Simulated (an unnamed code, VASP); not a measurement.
ZrIn2Se3: VASP beside the unnamed code

```
CELL_PARAMETERS angstrom
3.91342 0.00000 0.00000
0.00000 3.91342 0.00000
0.00000 0.00000 9.19128
ATOMIC_POSITIONS crystal
Zr 0.50000 0.50000 0.00000
In 0.50000 0.00000 0.69889
In 0.00000 0.50000 0.30111
Se 0.50000 0.00000 0.36683
Se 0.00000 0.50000 0.63317
Se 0.00000 0.00000 0.00000
```

Change from the starting cell: species swapped into the Hf2SiAs3 type (P-4m2, No. 115).

Alike in both runs: task relaxation of cell and atoms; functional PBE; k mesh 10 × 10 × 4; occupations gaussian, width 0.1 eV; no spin polarisation.

```csv
,VASP,unnamed code
version,VASP 6.6.1,unnamed code
potentials or method,"VASP PAW PBE potentials, release 64 (Zr_sv, In_d, Se)","scalar-relativistic, plane waves, PAW"
plane-wave cutoff (eV),600,420
valence electrons in the cell,56,86
```

|  | VASP | unnamed code | unnamed code less VASP |
| --- | --- | --- | --- |
| gap on the k mesh at the Fermi level, each at its own relaxed structure (eV) | none | none | - |
| relaxed volume (Å³/atom) | 23.59 | 23.55 | -0.033 |
| relaxed length of the cell vector where the two differ most in proportion (Å) | 9.231 | 9.210 | -0.0211 |

A gap of «none» marks a metal or a gap that the smearing closes. VASP's potentials hold 56 valence electrons a cell and the unnamed code's 86, so a difference there can come from the potentials and not from the codes.

Run times:

|  | VASP | unnamed code |
| --- | --- | --- |
| wall time | not given | 241 s |
| run on | 1 core | 1 thread |
| processor | Intel Xeon 6975P-C (Granite Rapids) | Arm Neoverse V2 |
| launch command | `mpirun -np 1 vasp_std > vasp.out` | `dft run input.yaml --threads 1 --pin off --max-ram 2560MiB --backend cpu --events-out ev --progress --plain --runs-dir out` |

Each run was timed once on a shared host, so it is rough. The unnamed code's time covers its whole relaxation, of 4 steps. The unnamed code was a development build. These times show the scale of the cost.
